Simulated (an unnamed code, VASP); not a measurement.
## Cd3Se: VASP beside the unnamed code

File INCAR:

```
SYSTEM = Cd3Se
ALGO = Normal
EDIFF = 1E-7
ENCUT = 520
GGA = PS
ISIF = 2
ISMEAR = -1
LASPH = .True.
LCHARG = .True.
LELF = .True.
LREAL = .False.
LVHAR = .True.
LWAVE = .False.
NBANDS = 29
NELM = 60
PREC = Accurate
SIGMA = 0.05
```

File KPOINTS:

```
k-points
0
Gamma
  9 9 9
  0 0 0
```

The input POSCAR:

```
Cd3Se
1.0
   -2.0133691727      2.0133691727      6.0048120774
    2.0133691727     -2.0133691727      6.0048120774
    2.0133691727      2.0133691727     -6.0048120774
Cd Se
3 1
Direct
    0.5000000000      0.5000000000      0.0000000000
    0.2500000000      0.7500000000      0.5000000000
    0.7500000000      0.2500000000      0.5000000000
    0.0000000000      0.0000000000      0.0000000000
```

input.yaml

```yaml
crystal:
  lattice:
    - [-2.0133691727, 2.0133691727, 6.0048120774]
    - [2.0133691727, -2.0133691727, 6.0048120774]
    - [2.0133691727, 2.0133691727, -6.0048120774]
  atoms:
    - { symbol: Cd, position: [0.5, 0.5, 0.0] }
    - { symbol: Cd, position: [0.25, 0.75, 0.5] }
    - { symbol: Cd, position: [0.75, 0.25, 0.5] }
    - { symbol: Se, position: [0.0, 0.0, 0.0] }
kpoints:
  mp_grid: { grid: [9, 9, 9] }
scf:
  occupations: { method: fermi_dirac, width: 0.05 }
hamiltonian:
  xc: pbesol
  pseudopotentials: { kind: all_electron, lapw: { basis_error: 0.001 } }
output:
  forces: true
  stress: true
  eigenvalues: true
```

Change from the starting cell: volume scaled by 0.96.

Alike in both runs: task single point; functional PBEsol; k mesh 9 × 9 × 9; occupations fermi-dirac, width 0.05 eV; no spin polarisation.

|  | VASP | unnamed code |
| --- | --- | --- |
| version | VASP 6.6.1 | unnamed code |
| potentials or method | VASP PAW PBE potentials, release 64 (Cd, Se), cutoff 520 eV | all-electron LAPW, scalar-relativistic |

|  | VASP | unnamed code | unnamed code less VASP |
| --- | --- | --- | --- |
| gap on the k mesh at the Fermi level (eV) | none | none | - |
| pressure (GPa) | -2.0 | -2.3 | -0.29 |
| traceless stress, the component that is largest in VASP (GPa) | 0.77 | 0.95 | +0.176 |

VASP's potentials were made for PBE, not for PBEsol. A gap of «none» marks a metal or a gap that the smearing closes. The unnamed code ran all-electron here, and VASP with PAW potentials.

Cost of the runs:

- unnamed code: 43 s of wall time on 2 threads of an Arm Neoverse V2, started by `dft run input.yaml --threads 2 --pin off --max-ram 8192MiB --backend cpu --events-out ev --progress --plain --runs-dir out`.

Each time is that of a single run on a shared host, so it is rough. A run may also have computed things that aren't shown. The unnamed code was a development build.
